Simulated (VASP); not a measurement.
Here is a VASP 6.6.1 calculation.

File INCAR:

```
ALGO = Normal ; DIPOL = 0.5 0.5 0.498
EDIFF = 1E-6 ; ENCUT = 400
GGA = PS ; GGA_COMPAT = False
IDIPOL = 3 ; ISIF = 2
ISMEAR = 0 ; LASPH = True
LCHARG = True ; LDIPOL = True
LELF = True ; LREAL = False
LVACPOTAV = True ; LVHAR = True
LWAVE = False ; NBANDS = 47
NELM = 120 ; NELMDL = -8
PREC = Accurate ; SIGMA = 0.1
```

Contents of KPOINTS:

```
k-points
0
Gamma
  7 7 1
```

File POSCAR:

```
Sr4Cd3
1.0
    4.0030000000      0.0000000000      0.0000000000
    0.0000000000      4.0030000000      0.0000000000
    0.0000000000      0.0000000000     29.0089998195
Sr Cd
4 3
Direct
    0.5000000000      0.5000000000      0.2930125152
    0.5000000000      0.5000000000      0.4310041683
    0.5000000000      0.5000000000      0.5665522628
    0.5000000000      0.5000000000      0.7013705685
    0.0000000000      0.0000000000      0.3620083366
    0.0000000000      0.0000000000      0.4986715261
    0.0000000000      0.0000000000      0.6359795940
```

Potentials or basis: VASP PAW PBE potentials, release 64 (Sr_sv, Cd).

The run is started by

```bash
$ cat potpaw_PBE.64/Sr_sv/POTCAR potpaw_PBE.64/Cd/POTCAR > POTCAR
$ mpirun -np 1 vasp_std > vasp.out
```

**Question.** Estimate the band gap on the k mesh.

**Answer.** Zero (bands 38 and 39 overlap by 1.13 eV).

**Question.** Predict the largest force.

**Answer.** 0.158 eV/Å.

Forces in eV/Å, atoms in the order of the input:
```
Sr   0.000  0.000  0.158
Sr   0.000  0.000 -0.042
Sr   0.000  0.000 -0.011
Sr   0.000  0.000  0.015
Cd   0.000  0.000 -0.122
Cd   0.000  0.000  0.000
Cd   0.000  0.000  0.002
```

Caveat: the PAW data sets were made with another functional, which shifts forces and pressure a little.

Timing: the PBEsol single point behind this (7 atoms in its input) took 13 min on one MPI rank of Intel Xeon Platinum 8259CL (Skylake/Cascade Lake). The host was shared, so the time is rough.
